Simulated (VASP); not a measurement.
A run of VASP 6.6.1 is set up as follows.

INCAR

```
SYSTEM = VSi3O8
PREC = Accurate
ENCUT = 520
EDIFF = 1E-6
ISMEAR = -1
SIGMA = 0.01
LREAL = .FALSE.
LASPH = .TRUE.
NELM = 100
ALGO = Normal
ISIF = 2
LWAVE = .FALSE.
LCHARG = .FALSE.
GGA = PE
NBANDS = 48
```

The input KPOINTS:

```
Automatic mesh
0
G
  3 3 2
  0 0 0
```

The input POSCAR:

```
VSi3O8
1.0
    4.1797000000      0.0000000000      0.0000000000
    0.0000000000      4.1797000000      0.0000000000
    0.0000000000      0.0000000000      5.3338000000
Si V O
3 1 8
Direct
    0.9950299200      0.0027842700      0.0069848000
    0.0131300500      0.9955671800      0.5022456600
    0.5115664200      0.5091140600      0.2415922600
    0.5090055100      0.4890508100      0.7361962500
    0.3104515200      0.3042643500      0.9990378700
    0.3308373000      0.2975008000      0.5156473900
    0.1868292800      0.7976141600      0.2469264900
    0.1830927500      0.7987977400      0.7529372300
    0.7018990500      0.7017091500      0.0003857000
    0.7124729100      0.6775073000      0.4940049000
    0.8076988200      0.1941476100      0.2426696900
    0.8026974700      0.1917512400      0.7435220300
```

Potentials or basis: VASP PAW PBE potentials, release 64 (Si, V_sv, O).

The run is started by

```sh
$ cat potpaw_PBE.64/Si/POTCAR potpaw_PBE.64/V_sv/POTCAR potpaw_PBE.64/O/POTCAR > POTCAR
$ mpirun -np 1 vasp_std > vasp.out
```

Question: Predict the largest force.

Answer: 10.719 eV/Å.

Question: Estimate the pressure.

Answer: 41.7 GPa.

Forces in eV/Å, atoms in the order of the input:
```
Si   0.758 -0.464 -1.779
Si  -0.685 -0.238 -0.159
Si  -0.308 -0.469 -0.551
V    0.896  3.777  6.763
O   -1.830 -1.790  2.353
O   -5.518 -4.326 -8.107
O    1.348  0.029  0.982
O   -0.533  1.607 -0.192
O    0.813  1.209  1.656
O    1.395  3.186 -3.191
O    0.181  0.299  1.668
O    3.484 -2.821  0.557
```

Caveat: the k points lie up to 0.59 Å⁻¹ apart; an odd number of electrons without spin polarisation forces a metal; a magnetic or distorted state may lie lower; the run has no spin polarisation.

Run time: the PBE single point behind this (12 atoms in its input) took 43 s (wall time) on one MPI rank of AMD EPYC 7R43 (Zen 3). The host was shared with other jobs.
